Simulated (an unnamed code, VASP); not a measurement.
# Two plane-wave programs on CsH6

File INCAR:

```
SYSTEM = CsH6
PREC     = Accurate       ! precision mode
ENCUT    = 520            ! plane-wave cutoff, eV
EDIFF    = 1E-6           ! SCF threshold, eV
ISMEAR   = 0              ! smearing method
SIGMA    = 0.1            ! smearing width, eV
LREAL    = .False.        ! projectors in reciprocal space
LASPH    = .True.         ! aspherical terms in the spheres
NELM     = 80             ! most SCF steps
ALGO     = Normal         ! electronic algorithm
ISIF     = 2              ! what is computed and relaxed
LWAVE    = .False.        ! write WAVECAR
LCHARG   = .True.         ! write CHGCAR
GGA      = PE             ! functional
LELF     = .True.         ! ELF
LVHAR    = .True.       
NBANDS   = 16             ! bands
```

Contents of KPOINTS:

```
regular mesh
0
Gamma
  6 6 4
  0 0 0
```

Contents of POSCAR:

```
CsH6
1.0
    4.9608727600      0.0000000000      0.0000000000
   -2.4804363800      4.2962418400      0.0000000000
    0.0000000000      0.0000000000      4.5530108900
Cs H
1 6
Direct
    0.0000000000      0.0000000000      0.5000000000
    0.3036071400      0.3036071400      0.2662879800
    0.0000000000      0.6963928600      0.2662879800
    0.6963928600      0.0000000000      0.2662879800
    0.0000000000      0.3036071400      0.7337120200
    0.3036071400      0.0000000000      0.7337120200
    0.6963928600      0.6963928600      0.7337120200
```

Input for the unnamed code:

```yaml
crystal:
  lattice:
    - [4.96087276, 0.0, 0.0]
    - [-2.48043638, 4.29624184, 0.0]
    - [0.0, 0.0, 4.55301089]
  atoms:
    - { symbol: Cs, position: [0.0, 0.0, 0.5] }
    - { symbol: H, position: [0.30360714, 0.30360714, 0.26628798] }
    - { symbol: H, position: [0.0, 0.69639286, 0.26628798] }
    - { symbol: H, position: [0.69639286, 0.0, 0.26628798] }
    - { symbol: H, position: [0.0, 0.30360714, 0.73371202] }
    - { symbol: H, position: [0.30360714, 0.0, 0.73371202] }
    - { symbol: H, position: [0.69639286, 0.69639286, 0.73371202] }
basis:
  ecutwfc: 420
kpoints:
  mp_grid: { grid: [6, 6, 4] }
hamiltonian:
  xc: pbe
scf:
  occupations: { method: gaussian, width: 0.1 }
  lower_state_search: "off"
output:
  forces: true
  stress: true
  eigenvalues: true
```

Change from the starting cell: species swapped into the MoCl6 type (P-31m, No. 162).

Alike in both runs: task single point; functional PBE; k mesh 6 × 6 × 4; occupations gaussian, width 0.1 eV; no spin polarisation.

|  | VASP | unnamed code |
| --- | --- | --- |
| version | VASP 6.6.1 | unnamed code |
| potentials or method | VASP PAW PBE potentials, release 64 (Cs_sv, H) | scalar-relativistic, plane waves, PAW |
| plane-wave cutoff (eV) | 520 | 420 |
| valence electrons in the cell | 15 | 15 |

|  | VASP | unnamed code | unnamed code less VASP |
| --- | --- | --- | --- |
| gap on the k mesh at the Fermi level (eV) | none | none | - |
| pressure (GPa) | 8.2 | 8.0 | -0.18 |
| rms of the force components (eV/Å) | 0.921 | 0.896 | -0.0245 |

Atom by atom the forces differ by 0.024 eV/Å (rms over components). A gap of «none» marks a metal or a gap that the smearing closes.

Spin-orbit coupling is off throughout.

How long it took:

|  | unnamed code | VASP |
| --- | --- | --- |
| wall time | 2.1 s | not given |
| run on | 1 thread | 1 core |
| processor | Arm Neoverse V2 | virtual AMD Turin |
| launch command | `dft run input.yaml --threads 1 --pin off --max-ram 2048MiB --backend cpu --events-out ev --progress --plain --runs-dir out` | `mpirun -np 1 vasp_std > vasp.out` |

Each run was timed once on a host shared with other jobs, which can slow it. A time includes anything else that the run computed. The unnamed code was a development build. These times show the scale of the cost.
